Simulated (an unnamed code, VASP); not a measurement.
# One calculation of PtSe2, two programs

```
Pt Se
1.0
    -3.77150    0.00000    0.00000
     0.00000    0.00000   -4.82192
     0.00000   -6.53244    0.00000
Pt Se
2 4
Direct
  0.01402 0.01012 0.99928
  0.51402 0.98988 0.50072
  0.48269 0.73843 0.16218
  0.98269 0.73053 0.67116
  0.98269 0.26157 0.33782
  0.48269 0.26947 0.82884
```

Change from the starting cell: mode 4 frozen in at -0.049 Å and mode 14 at -0.065 Å (largest displacements).

Alike in both runs: task single point; functional PBE; dispersion D3(BJ); k mesh 10 × 8 × 6; occupations gaussian, width 0.15 eV; no spin polarisation.

|  | VASP | unnamed code |
| --- | --- | --- |
| version | VASP 6.6.1 | unnamed code |
| potentials or method | VASP PAW PBE potentials, release 64 (Pt, Se) | scalar-relativistic, plane waves, PAW |
| plane-wave cutoff (eV) | 500 | 420 |
| valence electrons in the cell | 44 | 100 |

The unnamed code gave:

```
gap on the k mesh at the Fermi level (eV)                     : none
pressure (GPa)                                                : 0.9
traceless stress, the component that is largest in VASP (GPa) : -0.64
rms of the force components (eV/Å)                            : 0.711
```

Problem. Estimate VASP's values.

Solution. gap on the k mesh at the Fermi level (eV): none; pressure (GPa): 0.9; traceless stress, the component that is largest in VASP (GPa): -0.65; rms of the force components (eV/Å): 0.715.

Atom by atom the forces differ by 0.005 eV/Å (rms over components). A gap of «none» marks a metal or a gap that the smearing closes. VASP's potentials hold 44 valence electrons a cell and the unnamed code's 100, so a difference there can come from the potentials and not from the codes.

Neither program's run includes spin-orbit coupling.

How long it took:

|  | VASP | unnamed code |
| --- | --- | --- |
| wall time | not given | 113 s |
| run on | 1 core | 2 threads |
| processor | virtual AMD Turin | Arm Neoverse N1 |
| launch command | `mpirun -np 1 vasp_std > vasp.out` | `dft run input.yaml --threads 2 --pin off --max-ram 4096MiB --backend cpu --events-out ev --progress --plain --runs-dir out` |

Each run was timed once on a host shared with other jobs, which can slow it. A time includes anything else that the run computed. The unnamed code was a development build.
